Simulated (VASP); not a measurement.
A run of VASP 6.6.1 is set up as follows.

Contents of INCAR:

```
SYSTEM = Ti2C
ALGO     = Normal         ! electronic algorithm
EDIFF    = 1E-6           ! SCF threshold, eV
ENCUT    = 520            ! plane-wave cutoff, eV
GGA      = PS             ! functional
ISIF     = 2              ! what is computed and relaxed
ISMEAR   = -1             ! smearing method
LASPH    = .TRUE.         ! aspherical terms in the spheres
LCHARG   = .FALSE.        ! write CHGCAR
LREAL    = .FALSE.        ! projectors in reciprocal space
LWAVE    = .FALSE.        ! write WAVECAR
NBANDS   = 21             ! bands
NELM     = 60             ! most SCF steps
PREC     = Accurate       ! precision mode
SIGMA    = 0.15           ! smearing width, eV
```

Contents of KPOINTS:

```
k-points
0
G
  18 18 18
  0 0 0
```

Contents of POSCAR:

```
Ti2C
1.0
    1.5266989112      0.8814400273      4.7828928205
   -1.5266989112      0.8814400273      4.7828928205
    0.0000000000     -1.7628800547      4.7828928204
Ti C
2 1
Direct
    0.2457685063      0.2457685063      0.2457685063
    0.7542314937      0.7542314937      0.7542314937
    0.5000000000      0.5000000000      0.5000000000
```

Potentials or basis: VASP PAW PBE potentials, release 64 (Ti_sv, C).

Run with:

```console
$ cat potpaw_PBE.64/Ti_sv/POTCAR potpaw_PBE.64/C/POTCAR > POTCAR
$ mpirun -np 1 vasp_std > vasp.out
```

Predict the pressure.

0.1 GPa.

What does it give for the band gap on the k mesh?

Zero (bands 14 and 15 overlap by 1.01 eV).

What does it give for the largest force?

0.025 eV/Å.

Forces in eV/Å, atoms in the order of the input:
```
Ti   0.000  0.000  0.025
Ti   0.000  0.000 -0.025
C    0.000  0.000  0.000
```

Caveat: the PAW data sets were made with another functional, which shifts forces and pressure a little.

Run time: the PBEsol single point behind this (3 atoms in its input) took 18 min (wall time) on one MPI rank of Intel Xeon Platinum 8259CL (Skylake/Cascade Lake). The host was shared with other jobs, which can slow a run.
